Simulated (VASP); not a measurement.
**Sb: single point with PBE-based screened hybrid with 15 % exact exchange**

The system is Sb.

```
Sb
1.0
     2.15420    1.24373    3.75800
    -2.15420    1.24373    3.75800
     0.00000   -2.48746    3.75800
Sb
2
Direct
  0.76651 0.76651 0.76651
  0.23349 0.23349 0.23349
```

```json
{
 "Program": "VASP 6.6.1",
 "Task": "single point",
 "Functional": "PBE-based screened hybrid with 15 % exact exchange",
 "Potentials or basis": "VASP PAW PBE potentials, release 64 (Sb)",
 "Cutoff": "520 eV",
 "k mesh": "4 × 4 × 4",
 "Occupations": "fermi-dirac, width 0.05 eV",
 "Spin": "no spin polarisation"
}
```

- Pressure: 1.1 GPa
- Largest force: 0.237 eV/Å

Forces in eV/Å, atoms in the order of the input:
```
Sb   0.000  0.000  0.237
Sb   0.000  0.000 -0.237
```

Stress tensor (GPa, compression positive):
```
1.41 0.00 0.00
0.00 1.41 0.00
0.00 0.00 0.49
```

Levels at points of the mesh, in eV from the Fermi level:
```csv
k point,band 3,band 4,band 5,band 6,band 7,band 8
"(0.00, 0.00, 0.00)",-2.06,-1.77,-1.77,2.52,3.20,3.20
"(0.50, 0.00, 0.00)",-1.93,-1.80,-0.14,0.13,0.54,0.83
"(0.50, 0.50, 0.00)",-5.65,-3.87,-3.76,1.91,5.58,6.17
"(0.50, 0.50, 0.50)",-1.26,-1.26,-0.17,0.44,0.44,1.43
```

Run time: 22 min on 1 thread of Intel(R) Xeon(R) Platinum 8375C CPU @ 2.90GHz (Ice Lake), with other jobs on the host, peak memory 0.3 GiB.

Caveat: the k points lie up to 0.44 Å⁻¹ apart; the PAW data sets were made with another functional, which shifts forces and pressure a little; spin-orbit coupling is left out, which moves the levels of the heavy elements.
